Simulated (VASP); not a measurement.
# MoSe (F-43m) in VASP: notebook

Aim: see how the results for MoSe move with the level of theory and the settings. Levels: r2SCAN, PBE+U, PBE. Tasks: single point.

All numbers are computed with VASP 6.6.1; they aren't measurements. Logs are shortened: lines on timing, memory, paths and dates and some standing lists are left out, and cuts for length are marked.

### 1 The cell of the first run

It takes space group F-43m (No. 216, cubic). The conventional cell has a = 5.679 Å, b = 5.679 Å, c = 5.679 Å, α = 90.00°, β = 90.00°, γ = 90.00°. Within 3.2 Å of Mo (site symmetry -43m) lie 4 Se at 2.46 Å. Se (site symmetry -43m) has 4 Mo at 2.46 Å within 3.2 Å.

### 2 Single point, r2SCAN

Contents of POSCAR:

```
MoSe
1.0
    0.0000000000      2.8392909707      2.8392909707
    2.8392909707      0.0000000000      2.8392909707
    2.8392909707      2.8392909707      0.0000000000
Mo Se
1 1
Direct
    0.0000000000      0.0000000000      0.0000000000
    0.2500000000      0.2500000000      0.2500000000
```

Contents of INCAR.step1:

```
SYSTEM = MoSe
  PREC = Accurate
  ENCUT = 520
  ISMEAR = 0
  SIGMA = 0.1
  LREAL = .False.
  LASPH = .True.
  NELM = 60
  NBANDS = 17
  GGA = PE
  ALGO = Normal
  EDIFF = 1E-4
  LWAVE = .True.
  LCHARG = .False.
```

Contents of INCAR.step2:

```
SYSTEM = MoSe
  PREC = Accurate
  ENCUT = 520
  EDIFF = 1E-7
  ISMEAR = 0
  SIGMA = 0.1
  LREAL = .False.
  LASPH = .True.
  NELM = 60
  ALGO = Normal
  ISIF = 2
  LWAVE = .False.
  LCHARG = .False.
  METAGGA = R2SCAN
  LMIXTAU = .True.
  NBANDS = 17
  ISTART = 1
```

Contents of KPOINTS:

```
regular mesh
0
Gamma
  12 12 12
  0 0 0
```

Potentials or basis: VASP PAW PBE potentials, release 64 (Mo_sv, Se).

Command:

```sh
$ cat potpaw_PBE.64/Mo_sv/POTCAR potpaw_PBE.64/Se/POTCAR > POTCAR
$ cp INCAR.step1 INCAR
$ mpirun -np 1 vasp_std > vasp.out
$ cp INCAR.step2 INCAR
$ mpirun -np 1 vasp_std > vasp.out
```

OUTCAR:

```text
SYSTEM = MoSe
   PREC = Accurate
   ENCUT = 520
   EDIFF = 1E-7
   ISMEAR = 0
   LREAL = .False.
   LASPH = .True.
   NELM = 60
   ISIF = 2
   METAGGA = R2SCAN
   ISTART = 1

 ion  position               nearest neighbor table
   1  0.000  0.000  0.000-   2 2.46   2 2.46   2 2.46   2 2.46
   2  0.250  0.250  0.250-   1 2.46   1 2.46   1 2.46   1 2.46

  LATTYP: Found a face centered cubic cell.
 ALAT       =     5.6785819414

  Lattice vectors:

 A1 = (   0.0000000000,   2.8392909707,   2.8392909707)
 A2 = (   2.8392909707,   0.0000000000,   2.8392909707)
 A3 = (   2.8392909707,   2.8392909707,   0.0000000000)

Analysis of symmetry for initial positions (statically):
=====================================================================
 Subroutine PRICEL returns:
 Original cell was already a primitive cell.

 Routine SETGRP: Setting up the symmetry group for a
 face centered cubic supercell.

 Subroutine GETGRP returns: Found 24 space group operations
 (whereof 24 operations were pure point group operations)
 out of a pool of 48 trial point group operations.

The static configuration has the point symmetry T_d .

Analysis of symmetry for dynamics (positions and initial velocities):
=====================================================================
 Subroutine PRICEL returns:
 Original cell was already a primitive cell.

 Routine SETGRP: Setting up the symmetry group for a
 face centered cubic supercell.

 Subroutine GETGRP returns: Found 24 space group operations
 (whereof 24 operations were pure point group operations)
 out of a pool of 48 trial point group operations.

The dynamic configuration has the point symmetry T_d .

 Subroutine INISYM returns: Found 24 space group operations
 (whereof 24 operations are pure point group operations),
 and found     1 'primitive' translations

----------------------------------------------------------------------------------------

                                     Primitive cell

  volume of cell :      45.7783

  direct lattice vectors                    reciprocal lattice vectors
     0.000000000  2.839290971  2.839290971    -0.176100303  0.176100303  0.176100303
     2.839290971  0.000000000  2.839290971     0.176100303 -0.176100303  0.176100303
     2.839290971  2.839290971  0.000000000     0.176100303  0.176100303 -0.176100303

  length of vectors
     4.015363798  4.015363798  4.015363798     0.305014672  0.305014672  0.305014672
[... 80 lines left out ...]
   NELM   =     60;   NELMIN=  2; NELMDL=  0     # of ELM steps
   EDIFF  = 0.1E-06   stopping-criterion for ELM
   LREAL  =      F    real-space projection
   EDIFFG = 0.1E-05   stopping-criterion for IOM
   NSW    =      0    number of steps for IOM
   IBRION =     -1    ionic relax: 0-MD 1-quasi-New 2-CG
   NFREE  =      0    steps in history (QN), initial steepest desc. (CG)
   ISIF   =      2    stress and relaxation
   ISYM   =      2    0-nonsym 1-usesym 2-fastsym
   POTIM  = 0.5000    time-step for ionic-motion
   TEBEG  =    0.0;   TEEND  =   0.0 temperature during run
   PSTRESS=    0.0 pullay stress
   NELECT =      20.0000    total number of electrons
   NUPDOWN=      -1.0000    fix difference up-down
   EMIN   =  10.00;   EMAX   =-10.00  energy-range for DOS
   EFERMI =   0.00;   METHOD = LEGACY
   ISMEAR =     0;   SIGMA  =   0.10  broadening in eV -4-tet -1-fermi 0-gaus
   EFERMI_NEDOS =   21; number of points for ismear=-14 and -15
   IALGO  =     38    algorithm
   IMIX   =      4    mixing-type and parameters
     AMIX     =   0.40;   BMIX     =  1.00
     AMIX_MAG =   1.60;   BMIX_MAG =  1.00
  volume/ion in A,a.u.               =      22.89       154.46
  Fermi-wavevector in a.u.,A,eV,Ry     =   1.242219  2.347454 20.995269  1.543109
  Thomas-Fermi vector in A             =   2.376583
   LORBIT       =      0    0 simple, 1 ext, 2 COOP (PROOUT), +10 PAW based schemes
   METAGGA = R2SCAN    functional components
   LHFCALC =     F    Hartree Fock is set to
   AEXX    =    0.0000 exact exchange contribution
   IVDW    =     0    specifies the selected vdW correction
   LEPSILON=     F    determine dielectric tensor
   LRPA    =     F    only Hartree local field effects (RPA)
 non-spin polarized calculation
 Gauss-broadening in eV      SIGMA  =   0.10
  energy-cutoff  :      520.00
  volume of cell :       45.78
 maximum number of plane-waves:      1258
 NGX is ok and might be reduce to    30
   NGX = 15   NGY = 15   NGZ = 15

 number of electron      19.9999999 magnetization

 Free energy of the ion-electron system (eV)
  ---------------------------------------------------
  ext. energy  EPLUGINS =         0.00000000
  ---------------------------------------------------
  free energy    TOTEN  =       -39.52729508 eV

  energy without entropy =      -39.51580392  energy(sigma->0) =      -39.52154950

 E-fermi :   6.1943     XC(G=0): -10.8305

 val. band max:        6.1778634109   @ k =   0.3333   0.3333   0.0000
 cond. band min:       6.1971682506   @ k =   0.5000   0.3333   0.0000
 fundamental gap:      0.0193048397
 Fermi energy:         6.1943382752

 k-point     1 :       0.0000    0.0000    0.0000
  band No.  band energies     occupation
      1     -56.5050      2.00000
      2     -29.9401      2.00000
      3     -29.9401      2.00000
      4     -29.9401      2.00000
      5      -9.2015      2.00000
      6       1.0380      2.00000
[... 457 lines left out ...]
      4     -29.9514      2.00000
      5      -8.4834      2.00000
      6       0.5443      2.00000
[... 9 lines left out ...]
     16      15.4536      0.00000
     17      15.7515      0.00000

 [... further k-points ...]

------------------------ aborting loop because EDIFF is reached ----------------------------------------

  FORCE on cell =-STRESS in cart. coord.  units (eV):
  Direction    XX          YY          ZZ          XY          YZ          ZX
  --------------------------------------------------------------------------------------
  -------------------------------------------------------------------------------------
  Total       -0.9245222     -0.9245222     -0.9245222      0.0000000      0.0000000      0.0000000
  in kB      -32.3569999    -32.3569999    -32.3569999      0.0000000      0.0000000      0.0000000
  external PRESSURE =     -32.3569999 kB  Pullay stress =       0.0000000 kB

 VOLUME and BASIS-vectors are now :
 -----------------------------------------------------------------------------
  energy-cutoff  :      520.00
  volume of cell :       45.78
      direct lattice vectors                 reciprocal lattice vectors
     0.000000000  2.839290971  2.839290971    -0.176100303  0.176100303  0.176100303
     2.839290971  0.000000000  2.839290971     0.176100303 -0.176100303  0.176100303
     2.839290971  2.839290971  0.000000000     0.176100303  0.176100303 -0.176100303

 POSITION                                       TOTAL-FORCE (eV/Angst)
 -----------------------------------------------------------------------------------
      0.00000      0.00000      0.00000         0.000000      0.000000      0.000000
      1.41965      1.41965      1.41965        -0.000000     -0.000000     -0.000000
 -----------------------------------------------------------------------------------
    total drift:                               -0.000000     -0.000000     -0.000000

  FREE ENERGIE OF THE ION-ELECTRON SYSTEM (eV)
  ---------------------------------------------------
  free  energy   TOTEN  =       -39.5272950841 eV

  energy  without entropy=      -39.5158039191  energy(sigma->0) =      -39.52154950
```

Wall time 90 s (1 thread of Intel Xeon 6975P-C (Granite Rapids), shared host); peak memory 0.2 GiB.

Results:

* Free energy: -39.5273 eV
* Pressure: -3.2 GPa
* Band gap on the k mesh: zero (bands 10 and 11 overlap by 0.22 eV)

Levels at points of the mesh, in eV from the Fermi level:
```csv
k point,band 6,band 7,band 8,band 9,band 10,band 11,band 12,band 13,band 14,band 15
"(0.00, 0.00, 0.00)",-5.16,-5.16,-5.16,-0.61,-0.61,1.59,4.41,4.41,4.41,7.98
"(0.50, 0.00, 0.00)",-5.83,-4.78,-4.78,-0.24,-0.24,0.08,2.38,2.38,4.16,8.55
"(0.50, 0.50, 0.00)",-6.32,-4.10,-4.10,-1.34,0.08,0.21,0.85,0.85,6.19,7.62
```

Caveat: the cell stands under tension; the PAW data sets were made with another functional, which shifts forces and pressure a little.

### 3 Single point, PBE+U

Contents of INCAR:

```
SYSTEM = MoSe
PREC     = Accurate       ! precision mode
ENCUT    = 520            ! plane-wave cutoff, eV
EDIFF    = 1E-7           ! SCF threshold, eV
ISMEAR   = 0              ! smearing method
SIGMA    = 0.05           ! smearing width, eV
LREAL    = .False.        ! projectors in reciprocal space
LASPH    = .True.         ! aspherical terms in the spheres
NELM     = 150            ! most SCF steps
ALGO     = Normal         ! electronic algorithm
ISIF     = 2              ! what is computed and relaxed
LWAVE    = .False.        ! write WAVECAR
LCHARG   = .False.        ! write CHGCAR
LMAXMIX  = 4              ! l up to which the mixer works
LDAU     = .True.         ! DFT+U
LDAUTYPE = 2            
LDAUL    = 2 -1           ! shell
LDAUU    = 4 0            ! U, eV
LDAUJ    = 0 0          
LDAUPRINT= 1            
GGA      = PE             ! functional
NBANDS   = 17             ! bands
```

KPOINTS is that of step 2.

POSCAR is that of step 2.

Potentials or basis: VASP PAW PBE potentials, release 64 (Mo_sv, Se).

Command:

```sh
$ cat potpaw_PBE.64/Mo_sv/POTCAR potpaw_PBE.64/Se/POTCAR > POTCAR
$ mpirun -np 1 vasp_std > vasp.out
```

Wall time 24 s (1 thread of Intel Xeon 6975P-C (Granite Rapids), shared host); peak memory 0.2 GiB.

It converged, with:

| Quantity | Value |
| --- | --- |
| Free energy | -8.8169 eV |
| Pressure | 3.7 GPa |

Levels at points of the mesh, in eV from the Fermi level:
| k point | band 6 | band 7 | band 8 | band 9 | band 10 | band 11 | band 12 | band 13 | band 14 | band 15 |
| --- | --- | --- | --- | --- | --- | --- | --- | --- | --- | --- |
| (0.00, 0.00, 0.00) | -4.34 | -4.34 | -4.34 | -0.72 | -0.72 | 1.40 | 4.81 | 4.81 | 4.81 | 7.79 |
| (0.50, 0.00, 0.00) | -5.32 | -4.10 | -4.10 | -0.22 | -0.22 | 0.68 | 2.77 | 2.77 | 4.03 | 8.39 |
| (0.50, 0.50, 0.00) | -5.83 | -3.46 | -3.46 | -0.92 | 0.01 | 0.01 | 1.48 | 1.48 | 6.39 | 7.37 |

Eigenvalues of the final occupation matrices:
| site | spin | trace | eigenvalues |
| --- | --- | --- | --- |
| site 1 d | 1 | 2.07 | 0.29 0.29 0.29 0.60 0.60 |
| site 1 d | 2 | 2.07 | 0.29 0.29 0.29 0.60 0.60 |

Caveat: the cell stands under pressure; U without spin polarisation on a metal has little footing.

(Part 1 of 2 ends here.)
